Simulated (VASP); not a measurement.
Wanted: the native input for a VASP 6.6.1 run.

```yaml
Task: single point
Functional: PBE
Potentials_or_basis: VASP PAW PBE potentials, release 64 (Hf_pv, C)
Cutoff: 600 eV
k_mesh: 5 × 5 × 2
Occupations: gaussian, width 0.2 eV
Spin: no spin polarisation
Dipole_correction: no
Further_INCAR_settings: ALGO = Normal; EDIFF = 1e-06; NBANDS = 27
```

The structure of Hf3C2 lies in POSCAR:

```
Hf3C2
1.0
    2.8618598357     -1.6524520582      0.0038626040
    2.8618598357      1.6524520582      0.0038626040
   -0.0125495898      0.0000000000      7.9380780194
Hf C
3 2
Direct
    0.0000000000      0.0000000000      0.5000000000
    0.6668218093      0.6668218093      0.8214594652
    0.3331781907      0.3331781907      0.1785405348
    0.6666100886      0.6666100886      0.3261344352
    0.3333899114      0.3333899114      0.6738655648
```

The cell was generated, and may not be a known phase.

These files were run (other wordings do the same):

INCAR

```
SYSTEM = Hf3C2
ALGO = Normal
EDIFF = 1E-6
ENCUT = 600
GGA = PE
GGA_COMPAT = .FALSE.
ISIF = 2
ISMEAR = 0
LASPH = .TRUE.
LCHARG = .FALSE.
LREAL = .FALSE.
LWAVE = .FALSE.
NBANDS = 27
NELM = 120
PREC = Accurate
SIGMA = 0.2
```

KPOINTS

```
k-points
0
G
  5 5 2
  0 0 0
```

Potentials or basis: VASP PAW PBE potentials, release 64 (Hf_pv, C).

Command:

```sh
$ cat potpaw_PBE.64/Hf_pv/POTCAR potpaw_PBE.64/C/POTCAR > POTCAR
$ mpirun -np 1 vasp_std > vasp.out
```

It gave:

* Pressure: -0.9 GPa
* Largest force: 0.087 eV/Å
* Band gap on the k mesh: zero (bands 19 and 20 overlap by 1.19 eV)

Caveat: the k points lie up to 0.44 Å⁻¹ apart, too coarse for converged energies and pressures of a metal; spin-orbit coupling is left out, which moves the levels of the heavy elements.

Wall time 120 s on 1 thread of Intel Xeon 8481C, on a shared host, peak memory 0.23 GiB.
